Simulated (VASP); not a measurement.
# WS2 in VASP: further runs, part 2 of 2

VASP 6.6.1. Earlier steps stand in the parts before.

## Step 3: Relaxation of cell and atoms, LDA

This run uses another cell than the first one.

INCAR reads:

```
SYSTEM = WS2
ALGO = Normal ; EDIFF = 1E-6
EDIFFG = -0.01 ; ENCUT = 600
IBRION = 2 ; ISIF = 3
ISMEAR = -1 ; LASPH = .True.
LCHARG = .False. ; LREAL = .False.
LWAVE = .False. ; NELM = 60
NSW = 60 ; PREC = Accurate
SIGMA = 0.05
```

KPOINTS reads:

```
k-points
0
Gamma
  10 10 1
  0 0 0
```

POSCAR reads:

```
WS2
1.0
    3.1829541699      0.0000000000      0.0000000000
   -1.5914770850      2.7565191702      0.0000000000
    0.0000000000      0.0000000000     28.5322178600
W S
3 6
Direct
    0.6666666667      0.3333333333      0.4343616800
    0.6666666667      0.3333333333      0.8855337800
    0.0000000000      0.0000000000      0.6592864300
    0.6666666667      0.3333333333      0.6046252100
    0.0000000000      0.0000000000      0.3797102500
    0.0000000000      0.0000000000      0.8308482800
    0.6666666667      0.3333333333      0.7139522100
    0.0000000000      0.0000000000      0.4890304200
    0.0000000000      0.0000000000      0.9401857300
```

Potentials or basis: VASP PAW LDA potentials, release 64 (W_sv, S).

The run is started by

```console
$ cat potpaw_LDA.64/W_sv/POTCAR potpaw_LDA.64/S/POTCAR > POTCAR
$ mpirun -np 1 vasp_std > vasp.out
```

OUTCAR:

```text
SYSTEM = WS2
   EDIFF = 1E-6
   EDIFFG = -0.01
   ENCUT = 600
   IBRION = 2
   ISIF = 3
   ISMEAR = -1
   LASPH = .True.
   LREAL = .False.
   NELM = 60
   NSW = 60
   PREC = Accurate

 ion  position               nearest neighbor table
   1  0.667  0.333  0.434-   5 2.41   5 2.41   5 2.41   8 2.41   8 2.41   8 2.41
   2  0.667  0.333  0.886-   9 2.41   9 2.41   9 2.41   6 2.41   6 2.41   6 2.41
   3  0.000  0.000  0.659-   4 2.41   4 2.41   4 2.41   7 2.41   7 2.41   7 2.41
   4  0.667  0.333  0.605-   3 2.41   3 2.41   3 2.41
   5  0.000  0.000  0.380-   1 2.41   1 2.41   1 2.41
   6  0.000  0.000  0.831-   2 2.41   2 2.41   2 2.41
   7  0.667  0.333  0.714-   3 2.41   3 2.41   3 2.41
   8  0.000  0.000  0.489-   1 2.41   1 2.41   1 2.41
   9  0.000  0.000  0.940-   2 2.41   2 2.41   2 2.41

  LATTYP: Found a hexagonal cell.
 ALAT       =     3.1829541699
 C/A-ratio  =     8.9640680754

  Lattice vectors:

 A1 = (   3.1829541699,   0.0000000000,   0.0000000000)
 A2 = (  -1.5914770850,   2.7565191702,   0.0000000000)
 A3 = (   0.0000000000,   0.0000000000,  28.5322178600)

Analysis of symmetry for initial positions (statically):
=====================================================================
 Subroutine PRICEL returns:
 Original cell was already a primitive cell.

 Routine SETGRP: Setting up the symmetry group for a
 hexagonal supercell.

 Subroutine GETGRP returns: Found  6 space group operations
 (whereof  6 operations were pure point group operations)
 out of a pool of 24 trial point group operations.

The static configuration has the point symmetry C_3v.

Analysis of symmetry for dynamics (positions and initial velocities):
=====================================================================
 Subroutine PRICEL returns:
 Original cell was already a primitive cell.

 Routine SETGRP: Setting up the symmetry group for a
 hexagonal supercell.

 Subroutine GETGRP returns: Found  6 space group operations
 (whereof  6 operations were pure point group operations)
 out of a pool of 24 trial point group operations.

The dynamic configuration has the point symmetry C_3v.

 Subroutine INISYM returns: Found  6 space group operations
[... 124 lines left out ...]
   LORBIT       =      0    0 simple, 1 ext, 2 COOP (PROOUT), +10 PAW based schemes
   GGA     = CA    functional components
   LHFCALC =     F    Hartree Fock is set to
   AEXX    =    0.0000 exact exchange contribution
   IVDW    =     0    specifies the selected vdW correction
   LEPSILON=     F    determine dielectric tensor
   LRPA    =     F    only Hartree local field effects (RPA)
 conjugate gradient relaxation of ions
 non-spin polarized calculation
  energy-cutoff  :      600.00
  volume of cell :      250.34
 maximum number of plane-waves:      8405
 NGX is ok and might be reduce to    28
   NGX = 13   NGY = 13   NGZ =113

--------------------------------------- Ionic step        1  -------------------------------------------

 number of electron      78.0000002 magnetization

 Free energy of the ion-electron system (eV)
  ---------------------------------------------------
  ext. energy  EPLUGINS =         0.00000000
  ---------------------------------------------------
  free energy    TOTEN  =       -78.53847114 eV

  energy without entropy =      -78.53847104  energy(sigma->0) =      -78.53847109

------------------------ aborting loop because EDIFF is reached ----------------------------------------

  FORCE on cell =-STRESS in cart. coord.  units (eV):
  Direction    XX          YY          ZZ          XY          YZ          ZX
  --------------------------------------------------------------------------------------
  -------------------------------------------------------------------------------------
  Total       -6.2600074     -6.2600074     -3.8810595      0.0000000      0.0000000      0.0000000
  in kB      -40.0643863    -40.0643863    -24.8389912      0.0000000      0.0000000      0.0000000
  external PRESSURE =     -34.9892546 kB  Pullay stress =       0.0000000 kB
[... 110 lines left out ...]
  FREE ENERGIE OF THE ION-ELECTRON SYSTEM (eV)
  ---------------------------------------------------
  free  energy   TOTEN  =       -78.6295888155 eV

  energy  without entropy=      -78.6295887396  energy(sigma->0) =      -78.62958878

[... ionic steps 4 to 20 ...]

--------------------------------------- Ionic step       21  -------------------------------------------

 number of electron      78.0000000 magnetization

------------------------ aborting loop because EDIFF is reached ----------------------------------------
[... 81 lines left out ...]
--------------------------------------- Ionic step       23  -------------------------------------------

 number of electron      78.0000000 magnetization

 Free energy of the ion-electron system (eV)
  ---------------------------------------------------
  ext. energy  EPLUGINS =         0.00000000
  ---------------------------------------------------
  free energy    TOTEN  =       -78.68251456 eV

  energy without entropy =      -78.68251395  energy(sigma->0) =      -78.68251425

 E-fermi :   3.9233     XC(G=0):  -8.0457

 val. band max:        3.3890083463   @ k =   0.0000   0.0000   0.0000
 cond. band min:       4.5669796530   @ k =   0.2000   0.2000   0.0000
 fundamental gap:      1.1779713067
 Fermi energy:         3.9232769461

 k-point     1 :       0.0000    0.0000    0.0000
  band No.  band energies     occupation
      1     -70.6428      2.00000
      2     -70.6387      2.00000
      3     -70.6384      2.00000
      4     -35.2017      2.00000
      5     -35.1984      2.00000
      6     -35.1981      2.00000
[... 711 lines left out ...]
  FREE ENERGIE OF THE ION-ELECTRON SYSTEM (eV)
  ---------------------------------------------------
  free  energy   TOTEN  =       -78.6825145567 eV

  energy  without entropy=      -78.6825139472  energy(sigma->0) =      -78.68251425

 reached required accuracy - stopping structural energy minimisation
```

Run time: 32 min. Hardware: 1 thread of Intel Xeon 6975P-C (Granite Rapids), shared host; peak memory 0.46 GiB.

What came out:

| Property | Result |
| --- | --- |
| Free energy | -78.6825 eV |
| Relaxed cell | a = 3.129 Å, b = 3.129 Å, c = 27.089 Å, α = 90.00°, β = 90.00°, γ = 120.00° |
| Space group after relaxing (to 0.1 Å) | P-6m2 (No. 187) |
| Energy gained by relaxing | 16.0 meV/atom |
| Ionic steps | 23 |
| Largest force after relaxing | 0.009 eV/Å |
| Band gap on the k mesh | 1.18 eV (least direct gap 2.25 eV) |

Forces in eV/Å, atoms in the order of the input:
```
W    0.000  0.000 -0.008
W    0.000  0.000  0.001
W    0.000  0.000  0.005
S    0.000  0.000 -0.001
S    0.000  0.000 -0.004
S    0.000  0.000 -0.009
S    0.000  0.000  0.009
S    0.000  0.000  0.005
S    0.000  0.000  0.001
```

The path:
```
step  energy change (eV)  largest force (eV/Å)  pressure (GPa)  volume (Å³)
   1              0.0000                0.3555           -3.50       250.34
   2              0.2950                1.6457            8.44       228.96
   3             -0.0911                0.2949           -0.10       243.08
   4             -0.0912                0.3066           -0.03       242.94
   5             -0.1085                0.0470           -0.07       241.15
   6             -0.1089                0.0802           -0.07       241.39
   7             -0.1110                0.0851           -0.08       240.95
   8             -0.1170                0.1063           -0.10       239.65
   9             -0.1275                0.1496           -0.12       237.05
  10             -0.1397                0.3226           -0.05       231.85
  11             -0.1415                0.2129           -0.05       231.44
  12             -0.1435                0.0651           -0.04       230.42
  13             -0.1437                0.0570           -0.03       230.26
  14             -0.1440                0.0343            0.03       229.78
  15             -0.1440                0.0329            0.01       229.76
  16             -0.1440                0.0303            0.03       229.70
  17             -0.1440                0.0313            0.05       229.72
  18             -0.1440                0.0323            0.05       229.74
  19             -0.1440                0.0129           -0.02       229.80
  20             -0.1440                0.0117           -0.02       229.80
  21             -0.1440                0.0108            0.00       229.77
  22             -0.1440                0.0167            0.00       229.75
  23             -0.1440                0.0089            0.01       229.74
```

Final structure:
```
W S
1.0
     3.12933    0.00000    0.00000
    -1.56467    2.71008    0.00000
     0.00000    0.00000   27.08935
W S
3 6
Cartesian
  1.5647 0.9034 11.7951
  1.5647 0.9034 23.9582
  -1.5647 2.7101 17.8614
  1.5647 0.9034 16.2982
  0.0000 0.0000 10.2342
  0.0000 0.0000 22.3947
  1.5647 0.9034 19.4246
  1.5647 2.7101 13.3583
  1.5647 2.7101 25.5192
```

Caveat: spin-orbit coupling is left out, which moves the levels of the heavy elements.

## Step 4: Single point, LDA

This run uses another cell than the first one, of 17.11 Å³/atom.

INCAR reads:

```
SYSTEM = WS2
  ALGO = Normal
  EDIFF = 1E-6
  ENCUT = 520
  GGA = CA
  ISIF = 2
  ISMEAR = -1
  LASPH = .True.
  LCHARG = .True.
  LELF = .True.
  LREAL = .False.
  LVHAR = .True.
  LWAVE = .False.
  NBANDS = 49
  NELM = 80
  PREC = Accurate
  SIGMA = 0.05
```

KPOINTS reads:

```
k-points
0
Gamma
  7 7 1
  0 0 0
```

POSCAR reads:

```
WS2
1.0
    3.1106495357      0.0000000000      0.0000000000
   -1.5553247679      2.6939015201      0.0000000000
    0.0000000000      0.0000000000     18.3712150542
W S
3 6
Direct
    0.6666666667      0.3333333333      0.3376157001
    0.6666666667      0.3333333333      0.9818429011
    0.0000000000      0.0000000000      0.6597193783
    0.6666666667      0.3333333333      0.5745600296
    0.0000000000      0.0000000000      0.2525574282
    0.0000000000      0.0000000000      0.8966483305
    0.6666666667      0.3333333333      0.7448790659
    0.0000000000      0.0000000000      0.4228103029
    0.0000000000      0.0000000000      1.0669008536
```

The run is started by

```console
$ cat potpaw_LDA.64/W_sv/POTCAR potpaw_LDA.64/S/POTCAR > POTCAR
$ mpirun -np 1 vasp_std > vasp.out
```

Wall time 85 s (1 thread of Intel Xeon 8259CL, shared host); peak memory 0.24 GiB.

It converged, with:

```yaml
Free_energy: -78.6823 eV
Pressure: 2.4 GPa
Largest_force: 0.050 eV/Å
Band_gap_on_the_k_mesh: 0.99 eV (least direct gap 2.32 eV)
```

Forces on the atoms (eV/Å):
```
W    0.000  0.000 -0.003
W    0.000  0.000  0.003
W    0.000  0.000  0.000
S    0.000  0.000 -0.049
S    0.000  0.000 -0.050
S    0.000  0.000 -0.046
S    0.000  0.000  0.049
S    0.000  0.000  0.046
S    0.000  0.000  0.050
```

Levels at points of the mesh, in eV from the valence-band top:
| k point | band 35 | band 36 | band 37 | band 38 | band 39 | band 40 | band 41 | band 42 | band 43 | band 44 |
| --- | --- | --- | --- | --- | --- | --- | --- | --- | --- | --- |
| (0.00, 0.00, 0.00) | -2.16 | -1.47 | -1.43 | -0.19 | 0.00 | 2.37 | 2.37 | 2.38 | 2.38 | 2.43 |

Caveat: spin-orbit coupling is left out, which moves the levels of the heavy elements; an odd mesh through Γ misses points on the zone boundary, where band edges can lie.

## Step 5: Single point, LDA

This run uses another cell than the first one.

INCAR reads:

```
PREC = Accurate ; ENCUT = 520
EDIFF = 1E-6 ; ISMEAR = -1
SIGMA = 0.05 ; LREAL = F
LASPH = T ; NELM = 100
ALGO = Normal ; ISIF = 2
LWAVE = F ; LCHARG = T
GGA = CA ; LELF = T
LVHAR = T ; NBANDS = 49
```

KPOINTS reads:

```
Automatic mesh
0
Gamma
  10 10 1
```

POSCAR reads:

```
WS2
1.0
    3.1263327476      0.0000000000      0.0000000000
   -1.5631663738      2.7074835801      0.0000000000
    0.0000000000      0.0000000000     27.3493250921
W S
3 6
Direct
    0.6666666667      0.3333333333      0.4374714416
    0.6666666667      0.3333333333      0.8820204612
    0.0000000000      0.0000000000      0.6596859170
    0.6666666667      0.3333333333      0.6025675498
    0.0000000000      0.0000000000      0.3804394977
    0.0000000000      0.0000000000      0.8248915820
    0.6666666667      0.3333333333      0.7168043712
    0.0000000000      0.0000000000      0.4945995118
    0.0000000000      0.0000000000      0.9390536578
```

The run is started by

```console
$ cat potpaw_LDA.64/W_sv/POTCAR potpaw_LDA.64/S/POTCAR > POTCAR
$ mpirun -np 1 vasp_std > vasp.out
```

It took 4.4 min on 1 thread of Intel Xeon Platinum 8259CL at 2.50GHz (Skylake/Cascade Lake), shared host; peak memory 0.33 GiB.

It converged, with:

- Free energy: -78.6777 eV
- Largest force: 0.051 eV/Å
- Band gap on the k mesh: 1.18 eV (least direct gap 2.26 eV)

Forces on the atoms (eV/Å):
```
W    0.000  0.000 -0.001
W    0.000  0.000  0.001
W    0.000  0.000  0.001
S    0.000  0.000 -0.049
S    0.000  0.000 -0.051
S    0.000  0.000 -0.051
S    0.000  0.000  0.050
S    0.000  0.000  0.050
S    0.000  0.000  0.050
```

Levels at points of the mesh, in eV from the valence-band top:
```tsv
k point	band 37	band 38	band 39	band 40	band 41	band 42
(0.00, 0.00, 0.00)	-1.04	-0.39	0.00	2.44	2.44	2.45
(0.50, 0.00, 0.00)	-1.61	-1.52	-1.47	2.47	2.49	2.50
```

Caveat: spin-orbit coupling is left out, which moves the levels of the heavy elements.

## Step 6: Single point, RPBE

This run uses another cell than the first one.

INCAR reads:

```
PREC = Accurate ; ENCUT = 500
EDIFF = 1E-6 ; ISMEAR = -1
SIGMA = 0.05 ; LREAL = False
LASPH = True ; NELM = 120
ALGO = Normal ; ISIF = 2
LWAVE = False ; LCHARG = True
GGA = RP ; LELF = True
LVHAR = True ; NBANDS = 49
GGA_COMPAT = False
```

KPOINTS reads:

```
Automatic mesh
0
Gamma
  7 7 1
```

POSCAR reads:

```
WS2
1.0
    3.2103802166      0.0000000000      0.0000000000
   -1.6051901083      2.7802708234      0.0000000000
    0.0000000000      0.0000000000     29.2472817512
W S
3 6
Direct
    0.6666666667      0.3333333333      0.3790942297
    0.6666666667      0.3333333333      0.9399937657
    0.0000000000      0.0000000000      0.6600900911
    0.6666666667      0.3333333333      0.6063288062
    0.0000000000      0.0000000000      0.3253179649
    0.0000000000      0.0000000000      0.8862191777
    0.6666666667      0.3333333333      0.7138513720
    0.0000000000      0.0000000000      0.4328687541
    0.0000000000      0.0000000000      0.9937698287
```

Potentials or basis: VASP PAW PBE potentials, release 64 (W_sv, S).

The run is started by

```console
$ cat potpaw_PBE.64/W_sv/POTCAR potpaw_PBE.64/S/POTCAR > POTCAR
$ mpirun -np 1 vasp_std > vasp.out
```

OUTCAR:

```text
PREC = Accurate
   ENCUT = 500
   EDIFF = 1E-6
   ISMEAR = -1
   LREAL = False
   LASPH = True
   NELM = 120
   ISIF = 2
   GGA = RP

 ion  position               nearest neighbor table
   1  0.667  0.333  0.379-   8 2.43   8 2.43   8 2.43   5 2.43   5 2.43   5 2.43
   2  0.667  0.333  0.940-   6 2.43   6 2.43   6 2.43   9 2.43   9 2.43   9 2.43
   3  0.000  0.000  0.660-   7 2.43   7 2.43   7 2.43   4 2.43   4 2.43   4 2.43
   4  0.667  0.333  0.606-   3 2.43   3 2.43   3 2.43
   5  0.000  0.000  0.325-   1 2.43   1 2.43   1 2.43
   6  0.000  0.000  0.886-   2 2.43   2 2.43   2 2.43
   7  0.667  0.333  0.714-   3 2.43   3 2.43   3 2.43
   8  0.000  0.000  0.433-   1 2.43   1 2.43   1 2.43
   9  0.000  0.000  0.994-   2 2.43   2 2.43   2 2.43
[... 613 lines left out ...]
  external PRESSURE =      -0.9140479 kB  Pullay stress =       0.0000000 kB

 VOLUME and BASIS-vectors are now :
 -----------------------------------------------------------------------------
  energy-cutoff  :      500.00
  volume of cell :      261.05
      direct lattice vectors                 reciprocal lattice vectors
     3.210380217  0.000000000  0.000000000     0.311489585  0.179838596  0.000000000
    -1.605190108  2.780270823  0.000000000     0.000000000  0.359677191  0.000000000
     0.000000000  0.000000000 29.247281751     0.000000000  0.000000000  0.034191212

 POSITION                                       TOTAL-FORCE (eV/Angst)
 -----------------------------------------------------------------------------------
      1.60519      0.92676     11.08748        -0.000000      0.000000     -0.001437
      1.60519      0.92676     27.49226        -0.000000     -0.000000      0.001348
      0.00000      0.00000     19.30584         0.000000      0.000000     -0.000061
      1.60519      0.92676     17.73347         0.000000     -0.000000      0.003562
      0.00000      0.00000      9.51467         0.000000     -0.000000      0.012470
      0.00000      0.00000     25.91950        -0.000000      0.000000      0.011191
      1.60519      0.92676     20.87821         0.000000      0.000000     -0.003767
      0.00000      0.00000     12.66023         0.000000      0.000000     -0.011061
      0.00000      0.00000     29.06507         0.000000     -0.000000     -0.012246
 -----------------------------------------------------------------------------------
    total drift:                               -0.000001      0.000000     -0.000037

  FREE ENERGIE OF THE ION-ELECTRON SYSTEM (eV)
  ---------------------------------------------------
  free  energy   TOTEN  =       -67.5163516305 eV

  energy  without entropy=      -67.5163516292  energy(sigma->0) =      -67.51635163
```

OSZICAR:

```text
N       E                     dE             d eps       ncg     rms          rms(c)
DAV:   1     0.770520164458E+03    0.77052E+03   -0.40725E+04   904   0.142E+03
DAV:   2    -0.146488933974E+02   -0.78517E+03   -0.75959E+03   951   0.384E+02
DAV:   3    -0.697918673675E+02   -0.55143E+02   -0.54333E+02  1000   0.962E+01
DAV:   4    -0.716969604179E+02   -0.19051E+01   -0.18947E+01   984   0.183E+01
[... 12 lines left out ...]
DAV:  17    -0.675162577767E+02   -0.18476E-04   -0.19773E-05   784   0.148E-02    0.660E-03
DAV:  18    -0.675163042022E+02   -0.46425E-04   -0.50149E-06   751   0.564E-03    0.680E-03
DAV:  19    -0.675163397370E+02   -0.35535E-04   -0.37891E-06   728   0.452E-03    0.470E-03
DAV:  20    -0.675163510001E+02   -0.11263E-04   -0.21562E-06   606   0.389E-03    0.160E-03
DAV:  21    -0.675163516305E+02   -0.63038E-06   -0.18050E-07   648   0.163E-03
   1 F= -.67516352E+02 E0= -.67516352E+02  d E =-.124999E-08
```

Wall time 4.4 min (1 thread of AMD EPYC 7R13, shared host); peak memory 0.34 GiB.

Results:

- Free energy: -67.5164 eV
- Largest force: 0.012 eV/Å
- Band gap on the k mesh: 1.95 eV (least direct gap 2.36 eV)

Forces on the atoms (eV/Å):
```
W    0.000  0.000 -0.001
W    0.000  0.000  0.001
W    0.000  0.000  0.000
S    0.000  0.000  0.004
S    0.000  0.000  0.012
S    0.000  0.000  0.011
S    0.000  0.000 -0.004
S    0.000  0.000 -0.011
S    0.000  0.000 -0.012
```

Levels at points of the mesh, in eV from the valence-band top:
| k point | band 37 | band 38 | band 39 | band 40 | band 41 | band 42 |
| --- | --- | --- | --- | --- | --- | --- |
| (0.00, 0.00, 0.00) | -0.14 | -0.07 | 0.00 | 2.73 | 2.73 | 2.73 |

Caveat: the PAW data sets were made with another functional, which shifts forces and pressure a little; spin-orbit coupling is left out, which moves the levels of the heavy elements.

## Step 7: Overview

```tsv
task	level	potentials or basis	cell	k mesh	cutoff (eV)	gap on the mesh (eV)	largest force (eV/Å)
single point	PBE	VASP PAW PBE potentials, release 64 (W_sv, S)	a = 3.188, b = 3.188, c = 30.217 Å, angles 90.0, 90.0, 120.0°, 9 atoms, atomic positions A	10 × 10 × 1	520	1.88	-
relaxation of cell and atoms	LDA	VASP PAW LDA potentials, release 64 (W_sv, S)	relaxed from a = 3.183, b = 3.183, c = 28.532 Å, angles 90.0, 90.0, 120.0°, 9 atoms, atomic positions B	10 × 10 × 1	600	1.18	0.01
single point	LDA	VASP PAW LDA potentials, release 64 (W_sv, S)	a = 3.111, b = 3.111, c = 18.371 Å, angles 90.0, 90.0, 120.0°, 9 atoms, atomic positions C	7 × 7 × 1	520	0.99	0.05
single point	LDA	VASP PAW LDA potentials, release 64 (W_sv, S)	a = 3.126, b = 3.126, c = 27.349 Å, angles 90.0, 90.0, 120.0°, 9 atoms, atomic positions D	10 × 10 × 1	520	1.18	0.05
single point	RPBE	VASP PAW PBE potentials, release 64 (W_sv, S)	a = 3.210, b = 3.210, c = 29.247 Å, angles 90.0, 90.0, 120.0°, 9 atoms, atomic positions E	7 × 7 × 1	500	1.95	0.01
```

Alike in all rows: no spin polarisation; smearing fermi-dirac 0.05 eV.

Caveats: spin-orbit coupling is left out, which moves the levels of the heavy elements; an odd mesh through Γ misses points on the zone boundary, where band edges can lie (at least some runs); the PAW data sets were made with another functional, which shifts forces and pressure a little (at least some runs).

Total energies depend on the potentials used, so only differences within one code and one set of settings carry meaning.
